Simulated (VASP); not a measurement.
Wanted: the native input for a VASP 6.6.1 run.

```
Task                   : single point
Functional             : PBE
Potentials or basis    : VASP PAW PBE potentials, release 64 (Mg, O, S)
Cutoff                 : 520 eV
k mesh                 : 5 × 5 × 1
Occupations            : gaussian, width 0.05 eV
Spin                   : no spin polarisation
Dipole correction      : yes
Further INCAR settings : ALGO = Normal; EDIFF = 1e-06; NBANDS = 19; NELMDL = -8
```

The structure of Mg2SO2 (Periclase) lies in POSCAR:

```
Mg2SO2
1.0
    2.9818692963      0.0000000000      0.0000000000
    1.4909346481      2.5823745613      0.0000000000
    0.0000000000      0.0000000000     18.6520291278
Mg O S
2 2 1
Direct
    0.0000000000      0.0000000000      0.3297228392
    0.3333333333      0.3333333333      0.4602548080
    0.6666666667      0.6666666667      0.3949888236
    1.0000000000      1.0000000000      0.5255207924
    1.0000000000      1.0000000000      0.6702771608
```

The input as run:

INCAR

```
SYSTEM = Mg2SO2
PREC = Accurate
ENCUT = 520
EDIFF = 1E-6
ISMEAR = 0
SIGMA = 0.05
LREAL = .FALSE.
LASPH = .TRUE.
NELM = 120
ALGO = Normal
ISIF = 2
LWAVE = .FALSE.
LCHARG = .TRUE.
LDIPOL = .TRUE.
IDIPOL = 3
DIPOL = 0.5 0.5 0.476
GGA = PE
LELF = .TRUE.
LVHAR = .TRUE.
LVACPOTAV = .TRUE.
NBANDS = 19
GGA_COMPAT = .FALSE.
NELMDL = -8
```

KPOINTS

```
regular mesh
0
G
  5 5 1
  0 0 0
```

Potentials or basis: VASP PAW PBE potentials, release 64 (Mg, O, S).

The run is started by

```bash
$ cat potpaw_PBE.64/Mg/POTCAR potpaw_PBE.64/O/POTCAR potpaw_PBE.64/S/POTCAR > POTCAR
$ mpirun -np 1 vasp_std > vasp.out
```

It gave:

```json
{"Largest force": "3.311 eV/Å", "Band gap on the k mesh": "zero (band 11 reaches -0.96 eV, above the bottom of band 12 at -1.15 eV)"}
```

Caveat: the k points lie up to 0.49 Å⁻¹ apart.

Run time: 25 s on 1 thread of Intel(R) Xeon(R) 6975P-C (Granite Rapids) (shared host), peak memory 0.26 GiB.
